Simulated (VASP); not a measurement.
# In7O in VASP: further runs, part 2 of 2

VASP 6.6.1.

**3. Relaxation of cell and atoms, PBE**

This run uses another cell than the first one, of 22.29 Å³/atom.

Contents of INCAR:

```
  PREC = Accurate
  ENCUT = 600
  EDIFF = 1E-7
  ISMEAR = 0
  SIGMA = 0.2
  LREAL = F
  LASPH = T
  NELM = 120
  ALGO = Normal
  ISIF = 3
  LWAVE = F
  LCHARG = F
  GGA = PE
  IBRION = 2
  NSW = 36
  EDIFFG = -0.08
  GGA_COMPAT = F
  NELMIN = 4
```

Contents of KPOINTS:

```
regular mesh
0
Gamma
  6 6 1
```

Contents of POSCAR:

```
In7O
1.0
    3.3500000000      0.0000000000      0.0000000000
   -1.6750000000      2.9011851000      0.0000000000
    0.0000000000      0.0000000000     18.3500000000
In O
7 1
Direct
    0.3333333300      0.6666666700      0.0736000000
    0.6666666700      0.3333333300      0.9264000000
    0.6666666700      0.3333333300      0.6420000000
    0.0000000000      0.0000000000      0.5000000000
    0.3333333300      0.6666666700      0.3580000000
    0.6666666700      0.3333333300      0.2160000000
    0.3333333300      0.6666666700      0.7840000000
    0.0000000000      0.0000000000      0.0000000000
```

Potentials or basis: VASP PAW PBE potentials, release 64 (In_d, O).

Started as:

```console
$ cat potpaw_PBE.64/In_d/POTCAR potpaw_PBE.64/O/POTCAR > POTCAR
$ mpirun -np 1 vasp_std > vasp.out
```

OUTCAR:

```text
PREC = Accurate
   ENCUT = 600
   EDIFF = 1E-7
   ISMEAR = 0
   LREAL = F
   LASPH = T
   NELM = 120
   ISIF = 3
   GGA = PE
   IBRION = 2
   NSW = 36
   EDIFFG = -0.08
   NELMIN = 4

 ion  position               nearest neighbor table
   1  0.333  0.667  0.074-   8 2.36   8 2.36   8 2.36   6 3.25   6 3.25   6 3.25   2 3.32   2 3.32
                             2 3.32
   2  0.667  0.333  0.926-   8 2.36   8 2.36   8 2.36   7 3.25   7 3.25   7 3.25   1 3.32   1 3.32
                             1 3.32
   3  0.667  0.333  0.642-   7 3.25   7 3.25   4 3.25   4 3.25   4 3.25   7 3.25
   4  0.000  0.000  0.500-   3 3.25   5 3.25   5 3.25   3 3.25   3 3.25   5 3.25
   5  0.333  0.667  0.358-   6 3.25   6 3.25   4 3.25   4 3.25   4 3.25   6 3.25
   6  0.667  0.333  0.216-   5 3.25   5 3.25   5 3.25   1 3.25   1 3.25   1 3.25
   7  0.333  0.667  0.784-   3 3.25   3 3.25   3 3.25   2 3.25   2 3.25   2 3.25
   8  0.000  0.000  0.000-   1 2.36   2 2.36   1 2.36   2 2.36   2 2.36   1 2.36

  LATTYP: Found a hexagonal cell.
 ALAT       =     3.3500000000
 C/A-ratio  =     5.4776119403

  Lattice vectors:

 A1 = (   3.3500000000,   0.0000000000,   0.0000000000)
 A2 = (  -1.6750000000,   2.9011851000,   0.0000000000)
 A3 = (   0.0000000000,   0.0000000000,  18.3500000000)

Analysis of symmetry for initial positions (statically):
=====================================================================
 Subroutine PRICEL returns:
 Original cell was already a primitive cell.

 Routine SETGRP: Setting up the symmetry group for a
 hexagonal supercell.

 Subroutine GETGRP returns: Found 12 space group operations
 (whereof 12 operations were pure point group operations)
 out of a pool of 24 trial point group operations.

The static configuration has the point symmetry D_3d.

Analysis of symmetry for dynamics (positions and initial velocities):
=====================================================================
 Subroutine PRICEL returns:
 Original cell was already a primitive cell.

 Routine SETGRP: Setting up the symmetry group for a
 hexagonal supercell.

 Subroutine GETGRP returns: Found 12 space group operations
 (whereof 12 operations were pure point group operations)
 out of a pool of 24 trial point group operations.

The dynamic configuration has the point symmetry D_3d.

 Subroutine INISYM returns: Found 12 space group operations
 (whereof 12 operations are pure point group operations),
 and found     1 'primitive' translations

----------------------------------------------------------------------------------------

                                     Primitive cell

  volume of cell :     178.3431

  direct lattice vectors                    reciprocal lattice vectors
     3.350000000  0.000000000  0.000000000     0.298507463  0.172343364  0.000000000
    -1.675000000  2.901185100  0.000000000     0.000000000  0.344686728  0.000000000
     0.000000000  0.000000000 18.350000000     0.000000000  0.000000000  0.054495913

  length of vectors
     3.350000000  3.349999998 18.350000000     0.344686728  0.344686728  0.054495913

  position of ions in fractional coordinates (direct lattice)
     0.333333330  0.666666670  0.073600000
     0.666666670  0.333333330  0.926400000
     0.666666670  0.333333330  0.642000000
[... 45 lines left out ...]
  0.000000  0.000000  0.000000      1.000000
  0.166667  0.000000  0.000000      6.000000
  0.333333  0.000000  0.000000      6.000000
  0.500000  0.000000  0.000000      3.000000
  0.166667  0.166667  0.000000      6.000000
  0.333333  0.166667  0.000000     12.000000
  0.333333  0.333333  0.000000      2.000000
   k-points           NKPTS =      7   k-points in BZ     NKDIM =      7   number of bands    NBANDS=     58
   number of dos      NEDOS =    301   number of ions     NIONS =      8
   total plane-waves  NPLWV = 117600
   dimension x,y,z NGX =    28 NGY =   28 NGZ =  150
   dimension x,y,z NGXF=    56 NGYF=   56 NGZF=  300
   ions per type =               7   1
   NGX,Y,Z   is equivalent  to a cutoff of  13.90, 13.90, 13.59 a.u.
   NGXF,Y,Z  is equivalent  to a cutoff of  27.79, 27.79, 27.18 a.u.
 SYSTEM =  unknown system
   PREC   = accura    normal or accurate (medium, high low for compatibility)
   ISTART =      0    job   : 0-new  1-cont  2-samecut
   ICHARG =      2    charge: 1-file 2-atom 10-const
   ISPIN  =      1    spin polarized calculation?
   LNONCOLLINEAR =      F non collinear calculations
   LSORBIT =      F    spin-orbit coupling
   LASPH  =      T    aspherical Exc in radial PAW
   ENCUT  =  600.0 eV  44.10 Ry    6.64 a.u.   6.69  6.69 36.65*2*pi/ulx,y,z
   NELM   =    120;   NELMIN=  4; NELMDL= -5     # of ELM steps
   EDIFF  = 0.1E-06   stopping-criterion for ELM
   LREAL  =      F    real-space projection
   EDIFFG = -.8E-01   stopping-criterion for IOM
   NSW    =     36    number of steps for IOM
   IBRION =      2    ionic relax: 0-MD 1-quasi-New 2-CG
   NFREE  =      1    steps in history (QN), initial steepest desc. (CG)
   ISIF   =      3    stress and relaxation
   ISYM   =      2    0-nonsym 1-usesym 2-fastsym
   POTIM  = 0.5000    time-step for ionic-motion
   TEBEG  =    0.0;   TEEND  =   0.0 temperature during run
   PSTRESS=    0.0 pullay stress
   NELECT =      97.0000    total number of electrons
   NUPDOWN=      -1.0000    fix difference up-down
   EMIN   =  10.00;   EMAX   =-10.00  energy-range for DOS
   EFERMI =   0.00;   METHOD = LEGACY
   ISMEAR =     0;   SIGMA  =   0.20  broadening in eV -4-tet -1-fermi 0-gaus
   EFERMI_NEDOS =   21; number of points for ismear=-14 and -15
   IALGO  =     38    algorithm
   IMIX   =      4    mixing-type and parameters
     AMIX     =   0.40;   BMIX     =  1.00
     AMIX_MAG =   1.60;   BMIX_MAG =  1.00
  volume/ion in A,a.u.               =      22.29       150.44
  Fermi-wavevector in a.u.,A,eV,Ry     =   1.336329  2.525295 24.296937  1.785774
  Thomas-Fermi vector in A             =   2.464964
   LORBIT       =      0    0 simple, 1 ext, 2 COOP (PROOUT), +10 PAW based schemes
   GGA     = PE    functional components
   LHFCALC =     F    Hartree Fock is set to
   AEXX    =    0.0000 exact exchange contribution
   IVDW    =     0    specifies the selected vdW correction
   LEPSILON=     F    determine dielectric tensor
   LRPA    =     F    only Hartree local field effects (RPA)
 conjugate gradient relaxation of ions
 non-spin polarized calculation
 Gauss-broadening in eV      SIGMA  =   0.20
  energy-cutoff  :      600.00
  volume of cell :      178.34
 maximum number of plane-waves:      6003
 NGX is ok and might be reduce to    28
   NGX = 13   NGY = 13   NGZ = 73

--------------------------------------- Ionic step        1  -------------------------------------------

 number of electron      97.0000007 magnetization

 Free energy of the ion-electron system (eV)
  ---------------------------------------------------
  ext. energy  EPLUGINS =         0.00000000
  ---------------------------------------------------
  free energy    TOTEN  =       -24.24442973 eV

  energy without entropy =      -24.13417126  energy(sigma->0) =      -24.18930049

------------------------ aborting loop because EDIFF is reached ----------------------------------------

  FORCE on cell =-STRESS in cart. coord.  units (eV):
  Direction    XX          YY          ZZ          XY          YZ          ZX
  --------------------------------------------------------------------------------------
  -------------------------------------------------------------------------------------
  Total        5.7768705      5.7768705      9.3963551      0.0000000      0.0000000      0.0000000
  in kB       51.8975551     51.8975550     84.4138460      0.0000000      0.0000000      0.0000000
  external PRESSURE =      62.7363187 kB  Pullay stress =       0.0000000 kB
[... 107 lines left out ...]
  FREE ENERGIE OF THE ION-ELECTRON SYSTEM (eV)
  ---------------------------------------------------
  free  energy   TOTEN  =       -24.6995065177 eV

  energy  without entropy=      -24.5930834388  energy(sigma->0) =      -24.64629498

[... ionic steps 4 to 11 ...]

--------------------------------------- Ionic step       12  -------------------------------------------

 number of electron      97.0000001 magnetization

------------------------ aborting loop because EDIFF is reached ----------------------------------------
[... 79 lines left out ...]
--------------------------------------- Ionic step       14  -------------------------------------------

 number of electron      97.0000024 magnetization

 Free energy of the ion-electron system (eV)
  ---------------------------------------------------
  ext. energy  EPLUGINS =         0.00000000
  ---------------------------------------------------
  free energy    TOTEN  =       -24.88239392 eV

  energy without entropy =      -24.81649299  energy(sigma->0) =      -24.84944345

 E-fermi :   6.9167     XC(G=0): -10.1000

 val. band max:        6.7280216406   @ k =   0.3333   0.0000   0.0000
 cond. band min:       6.9803670900   @ k =   0.3333   0.1667   0.0000
 fundamental gap:      0.2523454494
 Fermi energy:         6.9167325618

 k-point     1 :       0.0000    0.0000    0.0000
  band No.  band energies     occupation
      1     -11.8740      2.00000
      2      -7.7254      2.00000
      3      -7.7212      2.00000
      4      -7.7016      2.00000
      5      -7.6811      2.00000
      6      -7.6749      2.00000
[... 451 lines left out ...]
  FREE ENERGIE OF THE ION-ELECTRON SYSTEM (eV)
  ---------------------------------------------------
  free  energy   TOTEN  =       -24.8823939158 eV

  energy  without entropy=      -24.8164929860  energy(sigma->0) =      -24.84944345

 reached required accuracy - stopping structural energy minimisation
```

Wall time 19 min (1 thread of AMD EPYC 9R45 (Zen 5), shared host); peak memory 0.34 GiB.

Results:

| Item | Value |
| --- | --- |
| Free energy | -24.8824 eV |
| Relaxed volume | 24.72 Å³/atom |
| Relaxed cell | a = 3.293 Å, b = 3.293 Å, c = 21.057 Å, α = 90.00°, β = 90.00°, γ = 120.00° |
| Space group after relaxing (to 0.1 Å) | P-3m1 (No. 164) |
| Energy gained by relaxing | 79.7 meV/atom |
| Ionic steps | 14 |
| Pressure after relaxing | 0.0 GPa |
| Largest force after relaxing | 0.077 eV/Å |
| Band gap on the k mesh | zero (an odd number of electrons rules out a gap without spin polarisation) |

Forces in eV/Å, atoms in the order of the input:
```
In   0.000  0.000  0.072
In   0.000  0.000 -0.072
In   0.000  0.000  0.056
In   0.000  0.000  0.000
In   0.000  0.000 -0.056
In   0.000  0.000  0.077
In   0.000  0.000 -0.077
O    0.000  0.000  0.000
```

Step by step:
| step | energy change (eV) | largest force (eV/Å) | pressure (GPa) | volume (Å³) |
| --- | --- | --- | --- | --- |
| 1 | 0.0000 | 1.4193 | 6.27 | 178.34 |
| 2 | -0.4446 | 0.1570 | -1.05 | 201.81 |
| 3 | -0.4551 | 0.1602 | -0.29 | 198.31 |
| 4 | -0.4776 | 0.1542 | -0.23 | 197.57 |
| 5 | -0.5276 | 0.2835 | 0.00 | 195.22 |
| 6 | -0.5032 | 0.9216 | 0.67 | 190.01 |
| 7 | -0.5382 | 0.5037 | 0.19 | 193.54 |
| 8 | -0.5609 | 0.4801 | 0.24 | 193.49 |
| 9 | -0.6115 | 0.3131 | 0.52 | 193.20 |
| 10 | -0.6107 | 0.2221 | 0.70 | 193.05 |
| 11 | -0.6130 | 0.2738 | 0.59 | 193.14 |
| 12 | -0.6310 | 0.1690 | 0.06 | 196.32 |
| 13 | -0.6347 | 0.0926 | -0.31 | 198.79 |
| 14 | -0.6380 | 0.0767 | 0.02 | 197.79 |

Final structure:
```
CELL_PARAMETERS angstrom
3.29333 0.00000 0.00000
-1.64667 2.85211 0.00000
0.00000 0.00000 21.05745
ATOMIC_POSITIONS crystal
In 0.33333 0.66667 0.07327
In 0.66667 0.33333 0.92673
In 0.66667 0.33333 0.63721
In 0.00000 0.00000 0.50000
In 0.33333 0.66667 0.36279
In 0.66667 0.33333 0.21948
In 0.33333 0.66667 0.78052
O 0.00000 0.00000 0.00000
```

Levels at points of the mesh, in eV from the Fermi level:
| k point | band 45 | band 46 | band 47 | band 48 | band 49 | band 50 | band 51 | band 52 |
| --- | --- | --- | --- | --- | --- | --- | --- | --- |
| (0.00, 0.00, 0.00) | -2.88 | -2.88 | -1.61 | -1.27 | 1.55 | 1.61 | 4.73 | 5.55 |
| (0.50, 0.00, 0.00) | -2.84 | -2.77 | -1.86 | -1.41 | -1.33 | -1.12 | -0.24 | 0.16 |

Caveat: the k points lie up to 0.37 Å⁻¹ apart in the final cell, too coarse for converged energies and pressures of a metal; spin-orbit coupling is left out, which moves the levels of the heavy elements; an odd number of electrons without spin polarisation forces a metal; a magnetic or distorted state may lie lower; the relaxation stopped at a loose force limit of 0.08 eV/Å, so its end isn't a converged minimum.

**4. Single point, PBE**

This run uses another cell than the first one, of 24.66 Å³/atom.

Contents of INCAR:

```
  PREC = Accurate
  ENCUT = 600
  EDIFF = 1E-6
  ISMEAR = 0
  SIGMA = 0.1
  LREAL = F
  LASPH = T
  NELM = 120
  ALGO = Normal
  ISIF = 2
  LWAVE = F
  LCHARG = F
  GGA = PE
  NBANDS = 58
  GGA_COMPAT = F
  KPAR = 4
```

Contents of KPOINTS:

```
regular mesh
0
Gamma
  12 12 2
```

Contents of POSCAR:

```
In7O
1.0
    3.3468592860      0.0031444761     -0.0013898513
    1.6682321704      2.9048982996     -0.0079789410
    0.0170501318      0.1122519934     20.3003616955
In O
7 1
Direct
    0.6679839364      0.6706232318      0.9244083405
    0.3357487113      0.3320923069      0.0759040186
    0.3325505166      0.3388216234      0.3625648303
   -0.0005424385      0.9994357444      0.4997151752
    0.6656885919      0.6602064305      0.6369528199
    0.3336945367      0.3180954343      0.7786363555
    0.6640828777      0.6803817109      0.2207168268
    1.0007932678      0.0003435178      0.0011016332
```

Started as:

```console
$ cat potpaw_PBE.64/In_d/POTCAR potpaw_PBE.64/O/POTCAR > POTCAR
$ mpirun -np 4 vasp_std > vasp.out
```

Wall time 10 min (4 MPI ranks of Intel Xeon Platinum 8488C (Sapphire Rapids), shared host); peak memory 1.4 GiB.

Results (log left out):

```
Free energy            : -24.8252 eV
Pressure               : -0.1 GPa
Largest force          : 0.016 eV/Å
Band gap on the k mesh : zero (an odd number of electrons rules out a gap without spin polarisation)
```

Forces in eV/Å, atoms in the order of the input:
```
In  -0.002 -0.002 -0.016
In   0.000  0.002  0.014
In  -0.001 -0.001  0.001
In   0.000  0.000  0.001
In   0.001  0.001 -0.001
In   0.001  0.002  0.001
In   0.000 -0.002 -0.001
O    0.000  0.000  0.001
```

Levels at points of the mesh, in eV from the Fermi level:
| k point | band 45 | band 46 | band 47 | band 48 | band 49 | band 50 | band 51 | band 52 |
| --- | --- | --- | --- | --- | --- | --- | --- | --- |
| (0.00, 0.00, 0.00) | -2.94 | -2.94 | -1.24 | -1.03 | 1.99 | 2.18 | 5.59 | 6.24 |
| (0.50, 0.00, 0.00) | -2.95 | -2.90 | -1.84 | -1.39 | -1.36 | -1.05 | 0.03 | 0.36 |
| (0.00, 0.50, 0.00) | -2.95 | -2.89 | -1.87 | -1.42 | -1.34 | -1.03 | 0.01 | 0.35 |
| (0.50, 0.50, 0.00) | -2.96 | -2.89 | -1.82 | -1.38 | -1.36 | -1.05 | 0.03 | 0.36 |
| (0.00, 0.00, 0.50) | -2.94 | -2.55 | -2.46 | 0.40 | 0.42 | 3.71 | 4.13 | 7.89 |
| (0.50, 0.00, 0.50) | -2.77 | -2.38 | -2.29 | -1.94 | -0.73 | -0.58 | -0.23 | -0.18 |
| (0.00, 0.50, 0.50) | -2.80 | -2.37 | -2.32 | -1.92 | -0.76 | -0.61 | -0.22 | -0.16 |
| (0.50, 0.50, 0.50) | -2.74 | -2.38 | -2.27 | -1.94 | -0.71 | -0.57 | -0.23 | -0.18 |

Caveat: spin-orbit coupling is left out, which moves the levels of the heavy elements; an odd number of electrons without spin polarisation forces a metal; a magnetic or distorted state may lie lower.

**5. The runs side by side**

```tsv
task	cell	k mesh	smearing	gap on the mesh (eV)	pressure (GPa)	largest force (eV/Å)
single point	a = 3.287, b = 3.287, c = 20.922 Å, angles 90.0, 90.0, 120.0°, 8 atoms, atomic positions A	6 × 6 × 1	gaussian 0.2 eV	none	0.4	0.02
relaxation of cell and atoms	relaxed from a = 3.350, b = 3.350, c = 18.350 Å, angles 90.0, 90.0, 120.0°, 8 atoms, atomic positions B	6 × 6 × 1	gaussian 0.2 eV	none	0.0	0.08
single point	a = 3.347, b = 3.350, c = 20.301 Å, angles 89.8, 90.0, 60.1°, 8 atoms, atomic positions C	12 × 12 × 2	gaussian 0.1 eV	none	-0.1	0.02
```

Alike in all rows: level PBE; potentials or basis VASP PAW PBE potentials, release 64 (In_d, O); no spin polarisation; cutoff (eV) 600.

Caveats: some runs use coarse meshes; spin-orbit coupling is left out, which moves the levels of the heavy elements; an odd number of electrons without spin polarisation forces a metal; a magnetic or distorted state may lie lower; the relaxation stopped at a loose force limit of 0.08 eV/Å, so its end isn't a converged minimum (at least some runs).

Absolute energies hang on the potentials; compare differences alone.
